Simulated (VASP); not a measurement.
Set up this calculation in VASP 6.6.1, as the native input.

| Item | Value |
| --- | --- |
| Task | single point |
| Functional | PBE |
| Potentials or basis | VASP PAW PBE potentials, release 64 (Cd, Te, In_d, Sb) |
| Cutoff | 400 eV |
| k mesh | 6 × 4 × 1 |
| Occupations | gaussian, width 0.02 eV |
| Spin | no spin polarisation |
| Dipole correction | no |
| Further INCAR settings | ALGO = Normal; EDIFF = 1e-06; NBANDS = 86 |

The structure of CdInSbTe (an interface model) lies in POSCAR:

```
CdInSbTe
1.0
    4.5820519421      0.0000000000      0.0000000000
    0.0000000000      6.4800000000      0.0000000000
    0.0000000000      0.0000000000     18.5586538584
Cd Te In Sb
4 4 4 4
Direct
    0.0000000000      0.0012429834     -0.0020006274
    0.5000000000      0.5153250376      0.1246420032
    0.0000000000      0.0153250376      0.2503579968
    0.5000000000      0.5012429834      0.3770006274
    0.5000000000      0.2581162705      0.0011437549
    0.0000000000      0.7656177764      0.1261240321
    0.5000000000      0.2656177764      0.2488759679
    0.0000000000      0.7581162705      0.3738562451
    0.0000000000     -0.0024681939      0.5036630655
    0.5000000000      0.4805677921      0.6246085109
    0.0000000000     -0.0194322079      0.7503914891
    0.5000000000      0.4975318061      0.8713369345
    0.5000000000      0.2463997433      0.4972993266
    0.0000000000      0.7351985907      0.6246870015
    0.5000000000      0.2351985907      0.7503129985
    0.0000000000      0.7463997433      0.8777006734
```

The input as run:

INCAR

```
ALGO     = Normal         # electronic algorithm
EDIFF    = 1E-6           # SCF threshold, eV
ENCUT    = 400            # plane-wave cutoff, eV
GGA      = PE             # functional
GGA_COMPAT= False        
ISIF     = 2              # what is computed and relaxed
ISMEAR   = 0              # smearing method
LASPH    = True           # aspherical terms in the spheres
LCHARG   = False          # write CHGCAR
LREAL    = False          # projectors in reciprocal space
LWAVE    = False          # write WAVECAR
NBANDS   = 86             # bands
NELM     = 120            # most SCF steps
PREC     = Accurate       # precision mode
SIGMA    = 0.02           # smearing width, eV
```

KPOINTS

```
k-points
0
Gamma
  6 4 1
```

Potentials or basis: VASP PAW PBE potentials, release 64 (Cd, Te, In_d, Sb).

Launch:

```bash
$ cat potpaw_PBE.64/Cd/POTCAR potpaw_PBE.64/Te/POTCAR potpaw_PBE.64/In_d/POTCAR potpaw_PBE.64/Sb/POTCAR > POTCAR
$ mpirun -np 1 vasp_std > vasp.out
```

It gave:

```
Pressure               : 2.2 GPa
Largest force          : 0.029 eV/Å
Band gap on the k mesh : 0.01 eV
```

Caveat: semilocal functionals underestimate gaps, and a narrow one can read as zero; spin-orbit coupling is left out, which moves the levels of the heavy elements.

Wall time 14 min on 1 thread of Intel Xeon 8259CL, on a shared host, peak memory 0.61 GiB.
